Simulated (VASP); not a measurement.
# C (Cmme) in VASP: further runs

C is run at these levels: LDA; tasks: single point.

Everything below comes from runs of VASP 6.6.1. Logs are shortened: lines on timing, memory, paths and dates and some standing lists are left out, and cuts for length are marked.

### Step 1. The cell of the first run

Symmetry: Cmme, No. 67, orthorhombic system. Conventional cell: a = 2.456 Å, b = 4.254 Å, c = 7.173 Å, α = 90.00°, β = 90.00°, γ = 90.00°. C (site symmetry m) has 3 C at 1.42 Å within 1.9 Å.

### Step 2. Single point, LDA

File INCAR:

```
SYSTEM = C
PREC = Accurate ; ENCUT = 600
EDIFF = 1E-6 ; ISMEAR = 0
SIGMA = 0.2 ; LREAL = .FALSE.
LASPH = .TRUE. ; NELM = 120
ALGO = Normal ; ISIF = 2
LWAVE = .FALSE. ; LCHARG = .TRUE.
LELF = .TRUE. ; LVHAR = .TRUE.
NBANDS = 16 ; GGA_COMPAT = .FALSE.
```

File KPOINTS:

```
Automatic mesh
0
G
  9 9 3
  0 0 0
```

File POSCAR:

```
C
1.0
    1.2280479700     -2.1270618200      0.0000000000
    1.2280479700      2.1270618200      0.0000000000
    0.0000000000      0.0000000000      7.1732677600
C
4
Direct
    0.0833794600      0.9166205400      0.7531376000
    0.5833794600      0.4166205400      0.2468624000
    0.9166205400      0.0833794600      0.2468624000
    0.4166205400      0.5833794600      0.7531376000
```

Potentials or basis: VASP PAW LDA potentials, release 64 (C).

On the command line:

```bash
$ cat potpaw_LDA.64/C/POTCAR > POTCAR
$ mpirun -np 1 vasp_std > vasp.out
```

OUTCAR:

```text
SYSTEM = C
   PREC = Accurate
   ENCUT = 600
   EDIFF = 1E-6
   ISMEAR = 0
   LREAL = .FALSE.
   LASPH = .TRUE.
   NELM = 120
   ISIF = 2

 ion  position               nearest neighbor table
   1  0.083  0.917  0.753-   4 1.42   4 1.42   4 1.42
   2  0.583  0.417  0.247-   3 1.42   3 1.42   3 1.42
   3  0.917  0.083  0.247-   2 1.42   2 1.42   2 1.42
   4  0.417  0.583  0.753-   1 1.42   1 1.42   1 1.42

  LATTYP: Found a hexagonal cell.
 ALAT       =     2.4561135566
 C/A-ratio  =     2.9205765918

  Lattice vectors:

 A1 = (   1.2280479700,  -2.1270618200,   0.0000000000)
 A2 = (   1.2280479700,   2.1270618200,   0.0000000000)
 A3 = (   0.0000000000,   0.0000000000,   7.1732677600)

Analysis of symmetry for initial positions (statically):
=====================================================================
 Subroutine PRICEL returns:
 Original cell was already a primitive cell.

 Routine SETGRP: Setting up the symmetry group for a
 hexagonal supercell.

 Subroutine GETGRP returns: Found  8 space group operations
 (whereof  4 operations were pure point group operations)
 out of a pool of 24 trial point group operations.

The static configuration has the point symmetry C_2h.
 The point group associated with its full space group is D_2h.

Analysis of symmetry for dynamics (positions and initial velocities):
=====================================================================
 Subroutine PRICEL returns:
 Original cell was already a primitive cell.

 Routine SETGRP: Setting up the symmetry group for a
 hexagonal supercell.

 Subroutine GETGRP returns: Found  8 space group operations
 (whereof  4 operations were pure point group operations)
 out of a pool of 24 trial point group operations.

The dynamic configuration has the point symmetry C_2h.
 The point group associated with its full space group is D_2h.

 Subroutine INISYM returns: Found  8 space group operations
 (whereof  4 operations are pure point group operations),
 and found     1 'primitive' translations

----------------------------------------------------------------------------------------

                                     Primitive cell

  volume of cell :      37.4751

  direct lattice vectors                    reciprocal lattice vectors
     1.228047970 -2.127061820  0.000000000     0.407150219 -0.235066041  0.000000000
     1.228047970  2.127061820  0.000000000     0.407150219  0.235066041  0.000000000
     0.000000000  0.000000000  7.173267760     0.000000000  0.000000000  0.139406479

  length of vectors
     2.456113557  2.456113557  7.173267760     0.470135453  0.470135453  0.139406479

  position of ions in fractional coordinates (direct lattice)
     0.083379460  0.916620540  0.753137600
     0.583379460  0.416620540  0.246862400
     0.916620540  0.083379460  0.246862400
     0.416620540  0.583379460  0.753137600

  ion indices of the primitive-cell ions
   primitive index   ion index
                 1           1
                 2           2
                 3           3
                 4           4

----------------------------------------------------------------------------------------

 KPOINTS: Automatic mesh

Automatic generation of k-mesh.
 Grid dimensions read from file:
 generate k-points for:    9    9    3

 Generating k-lattice:

  Cartesian coordinates                     Fractional coordinates (reciprocal lattice)
     0.045238913 -0.026118449  0.000000000     0.111111111  0.000000000  0.000000000
     0.045238913  0.026118449  0.000000000     0.000000000  0.111111111  0.000000000
     0.000000000  0.000000000  0.046468826     0.000000000  0.000000000  0.333333333

  Length of vectors
     0.052237273  0.052237273  0.046468826

  Shift w.r.t. Gamma in fractional coordinates (k-lattice)
     0.000000000  0.000000000  0.000000000

 Subroutine IBZKPT returns following result:
 ===========================================

 Found     50 irreducible k-points:

 Following reciprocal coordinates:
            Coordinates               Weight
  0.000000  0.000000  0.000000      1.000000
  0.111111  0.000000  0.000000      4.000000
 -0.111111  0.111111  0.000000      2.000000
  0.222222  0.000000  0.000000      4.000000
 -0.222222  0.222222  0.000000      2.000000
  0.333333 -0.000000  0.000000      4.000000
[... 16 lines left out ...]
 -0.222222 -0.444444  0.000000      4.000000
  0.444444  0.333333  0.000000      4.000000
 [... further k-points ...]
   k-points           NKPTS =     50   k-points in BZ     NKDIM =     50   number of bands    NBANDS=     16
   number of dos      NEDOS =    301   number of ions     NIONS =      4
   total plane-waves  NPLWV =  24000
   dimension x,y,z NGX =    20 NGY =   20 NGZ =   60
   dimension x,y,z NGXF=    40 NGYF=   40 NGZF=  120
   ions per type =               4
   NGX,Y,Z   is equivalent  to a cutoff of  13.54, 13.54, 13.91 a.u.
   NGXF,Y,Z  is equivalent  to a cutoff of  27.07, 27.07, 27.81 a.u.
 SYSTEM =  C
   PREC   = accura    normal or accurate (medium, high low for compatibility)
   ISTART =      0    job   : 0-new  1-cont  2-samecut
   ICHARG =      2    charge: 1-file 2-atom 10-const
   ISPIN  =      1    spin polarized calculation?
   LNONCOLLINEAR =      F non collinear calculations
   LSORBIT =      F    spin-orbit coupling
   LASPH  =      T    aspherical Exc in radial PAW
   ENCUT  =  600.0 eV  44.10 Ry    6.64 a.u.   4.91  4.91 14.33*2*pi/ulx,y,z
   NELM   =    120;   NELMIN=  2; NELMDL= -5     # of ELM steps
   EDIFF  = 0.1E-05   stopping-criterion for ELM
   LREAL  =      F    real-space projection
   EDIFFG = 0.1E-04   stopping-criterion for IOM
   NSW    =      0    number of steps for IOM
   IBRION =     -1    ionic relax: 0-MD 1-quasi-New 2-CG
   NFREE  =      0    steps in history (QN), initial steepest desc. (CG)
   ISIF   =      2    stress and relaxation
   ISYM   =      2    0-nonsym 1-usesym 2-fastsym
   POTIM  = 0.5000    time-step for ionic-motion
   TEBEG  =    0.0;   TEEND  =   0.0 temperature during run
   PSTRESS=    0.0 pullay stress
   NELECT =      16.0000    total number of electrons
   NUPDOWN=      -1.0000    fix difference up-down
   EMIN   =  10.00;   EMAX   =-10.00  energy-range for DOS
   EFERMI =   0.00;   METHOD = LEGACY
   ISMEAR =     0;   SIGMA  =   0.20  broadening in eV -4-tet -1-fermi 0-gaus
   EFERMI_NEDOS =   21; number of points for ismear=-14 and -15
   IALGO  =     38    algorithm
   IMIX   =      4    mixing-type and parameters
     AMIX     =   0.40;   BMIX     =  1.00
     AMIX_MAG =   1.60;   BMIX_MAG =  1.00
  volume/ion in A,a.u.               =       9.37        63.22
  Fermi-wavevector in a.u.,A,eV,Ry     =   1.232728  2.329519 20.675669  1.519619
  Thomas-Fermi vector in A             =   2.367487
   LORBIT       =      0    0 simple, 1 ext, 2 COOP (PROOUT), +10 PAW based schemes
   GGA     = CA    functional components
   LHFCALC =     F    Hartree Fock is set to
   AEXX    =    0.0000 exact exchange contribution
   IVDW    =     0    specifies the selected vdW correction
   LEPSILON=     F    determine dielectric tensor
   LRPA    =     F    only Hartree local field effects (RPA)
 non-spin polarized calculation
 Gauss-broadening in eV      SIGMA  =   0.20
  energy-cutoff  :      600.00
  volume of cell :       37.48
 maximum number of plane-waves:      1278
   NGX =  9   NGY =  9   NGZ = 29

 number of electron      15.9999999 magnetization

 Free energy of the ion-electron system (eV)
  ---------------------------------------------------
  ext. energy  EPLUGINS =         0.00000000
  ---------------------------------------------------
  free energy    TOTEN  =       -40.42639802 eV

  energy without entropy =      -40.42121404  energy(sigma->0) =      -40.42380603

 E-fermi :   4.0320     XC(G=0): -10.3392

 val. band max:        3.9535804680   @ k =   0.3333   0.3333   0.3333
 cond. band min:       4.1097171217   @ k =   0.3333   0.3333   0.3333
 fundamental gap:      0.1561366537
 Fermi energy:         4.0320110546

 k-point     1 :       0.0000    0.0000    0.0000
  band No.  band energies     occupation
      1     -15.4303      2.00000
      2     -15.2409      2.00000
      3      -4.3671      2.00000
      4      -2.9094      2.00000
      5       1.0155      2.00000
      6       1.0218      2.00000
[... 8 lines left out ...]
     15      15.4832      0.00000
     16      15.5646      0.00000

 k-point     2 :       0.1111    0.0000    0.0000
  band No.  band energies     occupation
      1     -15.1366      2.00000
      2     -14.9511      2.00000
      3      -4.0070      2.00000
      4      -2.5680      2.00000
      5      -0.0775      2.00000
      6      -0.0535      2.00000
[... 8 lines left out ...]
     15      14.4603      0.00000
     16      14.6357      0.00000

 k-point     3 :      -0.1111    0.1111    0.0000
  band No.  band energies     occupation
      1     -15.1367      2.00000
      2     -14.9511      2.00000
      3      -4.0075      2.00000
      4      -2.5672      2.00000
      5      -0.0828      2.00000
      6      -0.0635      2.00000
[... 8 lines left out ...]
     15      14.5438      0.00000
     16      14.5525      0.00000

 k-point     4 :       0.2222    0.0000    0.0000
  band No.  band energies     occupation
      1     -14.2617      2.00000
      2     -14.0874      2.00000
      3      -2.9421      2.00000
      4      -2.6076      2.00000
      5      -2.5576      2.00000
      6      -1.5660      2.00000
[... 8 lines left out ...]
     15      16.5976      0.00000
     16      16.5978      0.00000
[... 324 lines left out ...]
 k-point    22 :       0.3333    0.2222    0.0000
  band No.  band energies     occupation
      1     -10.1060      2.00000
      2      -9.9896      2.00000
      3      -7.6695      2.00000
      4      -7.5728      2.00000
      5      -5.1496      2.00000
      6      -5.0850      2.00000
[... 8 lines left out ...]
     15      15.9158      0.00000
     16      16.4990      0.00000

 k-point    23 :      -0.2222   -0.4444    0.0000
  band No.  band energies     occupation
      1     -10.1073      2.00000
      2      -9.9886      2.00000
      3      -7.6612      2.00000
      4      -7.5832      2.00000
      5      -5.1442      2.00000
      6      -5.0877      2.00000
[... 8 lines left out ...]
     15      16.3034      0.00000
     16      16.4978      0.00000

 k-point    24 :       0.4444    0.3333    0.0000
  band No.  band energies     occupation
      1     -10.1105      2.00000
      2      -9.9844      2.00000
      3      -7.6656      2.00000
      4      -7.5852      2.00000
      5      -5.1417      2.00000
      6      -5.0841      2.00000
[... 8 lines left out ...]
     15      16.5172      0.00000
     16      16.5184      0.00000

 [... further k-points ...]
[... 5 lines left out ...]
  --------------------------------------------------------------------------------------
  -------------------------------------------------------------------------------------
  Total       -1.0288261     -1.0929662     -0.4063269      0.0000000     -0.0000000      0.0000000
  in kB      -43.9855537    -46.7277481    -17.3717545      0.0000000     -0.0000000      0.0000000
  external PRESSURE =     -36.0283521 kB  Pullay stress =       0.0000000 kB

 VOLUME and BASIS-vectors are now :
 -----------------------------------------------------------------------------
  energy-cutoff  :      600.00
  volume of cell :       37.48
      direct lattice vectors                 reciprocal lattice vectors
     1.228047970 -2.127061820  0.000000000     0.407150219 -0.235066041  0.000000000
     1.228047970  2.127061820  0.000000000     0.407150219  0.235066041  0.000000000
     0.000000000  0.000000000  7.173267760     0.000000000  0.000000000  0.139406479

 POSITION                                       TOTAL-FORCE (eV/Angst)
 -----------------------------------------------------------------------------------
      1.22805      1.77236      5.40246         0.000000      0.021720     -0.001501
      1.22805     -0.35471      1.77081         0.000000      0.021720      0.001501
      1.22805     -1.77236      1.77081         0.000000     -0.021720      0.001501
      1.22805      0.35471      5.40246         0.000000     -0.021720     -0.001501
 -----------------------------------------------------------------------------------
    total drift:                                0.000000      0.000000      0.000000

  FREE ENERGIE OF THE ION-ELECTRON SYSTEM (eV)
  ---------------------------------------------------
  free  energy   TOTEN  =       -40.4263980165 eV

  energy  without entropy=      -40.4212140359  energy(sigma->0) =      -40.42380603
```

It took 16 s on 1 thread of Intel Xeon Platinum 8488C (Sapphire Rapids), shared host; peak memory 0.15 GiB.

What came out:

```yaml
Free_energy: -40.4264 eV
Pressure: -3.6 GPa
Largest_force: 0.022 eV/Å
```

Forces on the atoms (eV/Å):
```
C    0.000  0.022 -0.002
C    0.000  0.022  0.002
C    0.000 -0.022  0.002
C    0.000 -0.022 -0.002
```

Caveat: the cell stands under tension.

### Step 3. Single point, LDA

File INCAR:

```
  ALGO = Normal
  EDIFF = 1E-6
  ENCUT = 600
  GGA = CA
  GGA_COMPAT = F
  ISIF = 2
  ISMEAR = 0
  LASPH = T
  LCHARG = F
  LREAL = F
  LWAVE = F
  NBANDS = 16
  NELM = 120
  PREC = Accurate
  SIGMA = 0.4
```

File KPOINTS:

```
k-points
0
Gamma
  9 9 3
```

POSCAR is that of step 2.

Potentials or basis: VASP PAW LDA potentials, release 64 (C).

On the command line:

```bash
$ cat potpaw_LDA.64/C/POTCAR > POTCAR
$ mpirun -np 1 vasp_std > vasp.out
```

It took 15 s on 1 thread of Intel Xeon Platinum 8488C (Sapphire Rapids), shared host; peak memory 0.15 GiB.

The run converged. Its results:

| Quantity | Value |
| --- | --- |
| Free energy | -40.4334 eV |
| Pressure | -3.6 GPa |
| Largest force | 0.018 eV/Å |

Forces in eV/Å, atoms in the order of the input:
```
C    0.000  0.018 -0.002
C    0.000  0.018  0.002
C    0.000 -0.018  0.002
C    0.000 -0.018 -0.002
```

Stress tensor (GPa, compression positive):
```
-4.43  0.00  0.00
 0.00 -4.67  0.00
 0.00  0.00 -1.62
```

Caveat: the cell stands under tension; so wide a smearing shifts energies and pressures.

### Step 4. Single point, LDA

File INCAR:

```
PREC = Accurate
ENCUT = 600
EDIFF = 1E-6
ISMEAR = 0
SIGMA = 0.1
LREAL = False
LASPH = True
NELM = 120
ALGO = Normal
ISIF = 2
LWAVE = False
LCHARG = False
NBANDS = 16
GGA_COMPAT = False
```

File KPOINTS:

```
Automatic mesh
0
Gamma
  12 12 4
```

POSCAR is that of step 3.

On the command line:

```bash
$ cat potpaw_LDA.64/C/POTCAR > POTCAR
$ mpirun -np 1 vasp_std > vasp.out
```

Run time: 36 s. Hardware: 1 thread of Intel Xeon Platinum 8488C (Sapphire Rapids), shared host; peak memory 0.18 GiB.

Results (log left out):

| Property | Result |
| --- | --- |
| Free energy | -40.4357 eV |
| Pressure | -3.6 GPa |
| Largest force | 0.026 eV/Å |

Forces on the atoms (eV/Å):
```
C    0.000  0.026 -0.002
C    0.000  0.026  0.002
C    0.000 -0.026  0.002
C    0.000 -0.026 -0.002
```

Stress tensor (GPa, compression positive):
```
-4.53  0.00  0.00
 0.00 -4.76  0.00
 0.00  0.00 -1.60
```

Caveat: the cell stands under tension.

### Step 5. The runs side by side

| k mesh | smearing | pressure (GPa) | largest force (eV/Å) |
| --- | --- | --- | --- |
| 9 × 9 × 3 | gaussian 0.2 eV | -3.6 | 0.02 |
| 9 × 9 × 3 | gaussian 0.4 eV | -3.6 | 0.02 |
| 12 × 12 × 4 | gaussian 0.1 eV | -3.6 | 0.03 |

Alike in all rows: task single point; level LDA; potentials or basis VASP PAW LDA potentials, release 64 (C); no spin polarisation; cell as given; cutoff (eV) 600.

Caveats: the cell stands under tension; so wide a smearing shifts energies and pressures (at least some runs).

Total energies depend on the potentials used, so only differences within one code and one set of settings carry meaning.
